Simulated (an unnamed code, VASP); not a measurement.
# One calculation of YbN, two programs

INCAR

```
  ALGO = Normal
  EDIFF = 1E-8
  ENCUT = 520
  GGA = PE
  ISIF = 2
  ISMEAR = -1
  LASPH = True
  LCHARG = False
  LEFG = True
  LREAL = False
  LWAVE = False
  NBANDS = 22
  NELM = 100
  PREC = Accurate
  SIGMA = 0.08
```

The input KPOINTS:

```
k-points
0
Gamma
  11 11 11
```

The input POSCAR:

```
YbN
1.0
    0.0000000000      2.5724766192      2.5724766192
    2.5724766192      0.0000000000      2.5724766192
    2.5724766192      2.5724766192      0.0000000000
Yb N
1 1
Direct
    0.0000000000      0.0000000000      0.0000000000
    0.2500000000      0.2500000000      0.2500000000
```

Input for the unnamed code:

```yaml
crystal:
  lattice:
    - [0.0, 2.5724766192, 2.5724766192]
    - [2.5724766192, 0.0, 2.5724766192]
    - [2.5724766192, 2.5724766192, 0.0]
  atoms:
    - { symbol: Yb, position: [0.0, 0.0, 0.0] }
    - { symbol: "N", position: [0.25, 0.25, 0.25] }
kpoints:
  mp_grid: { grid: [11, 11, 11] }
scf:
  occupations: { method: fermi_dirac, width: 0.08 }
hamiltonian:
  xc: pbe
  pseudopotentials: { kind: paw }
output:
  forces: true
  stress: true
  eigenvalues: true
  efg: { contact_densities: true }
```

Change from the starting cell: volume scaled by 0.98, PAW files.

Alike in both runs: task electric field gradients; functional PBE; k mesh 11 × 11 × 11; occupations fermi-dirac, width 0.08 eV; no spin polarisation.

|  | VASP | unnamed code |
| --- | --- | --- |
| version | VASP 6.6.1 | unnamed code |
| potentials or method | VASP PAW PBE potentials, release 64 (Yb, N) | PAW with the unnamed code's default frozen-core files, scalar-relativistic |
| plane-wave cutoff (eV) | 520 | 420 |
| valence electrons in the cell | 29 | 29 |

|  | VASP | unnamed code | unnamed code less VASP |
| --- | --- | --- | --- |
| pressure (GPa) | 2.7 | 2.1 | -0.67 |

Spin-orbit coupling is off throughout.
